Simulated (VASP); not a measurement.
A run of VASP 6.6.1:

Contents of INCAR:

```
SYSTEM = MgO
  PREC = Accurate
  ENCUT = 600
  EDIFF = 1E-6
  ISMEAR = 0
  SIGMA = 0.02
  LREAL = .False.
  LASPH = .True.
  NELM = 120
  ALGO = Normal
  ISIF = 2
  LWAVE = .False.
  LCHARG = .False.
  GGA = PE
  NBANDS = 11
  GGA_COMPAT = .False.
```

Contents of KPOINTS:

```
regular mesh
0
Gamma
  10 10 10
  0 0 0
```

The input POSCAR:

```
MgO
1.0
    0.0000000000      2.4540975149      2.4540975149
    2.4540975149      0.0000000000      2.4540975149
    2.4540975149      2.4540975149      0.0000000000
Mg O
1 1
Direct
    0.0000000000      0.0000000000      0.0000000000
    0.5000000000      0.5000000000      0.5000000000
```

Potentials or basis: VASP PAW PBE potentials, release 64 (Mg, O).

The run is started by

```bash
$ cat potpaw_PBE.64/Mg/POTCAR potpaw_PBE.64/O/POTCAR > POTCAR
$ mpirun -np 1 vasp_std > vasp.out
```

Hardware: 1 thread of Intel Xeon 8259CL, on a shared host.

Question: Estimate the wall time of this run.

Answer: It took 10 s on 1 thread of Intel Xeon 8259CL (shared host), peak memory 0.16 GiB. Counts: scf iterations 12, k points 47.
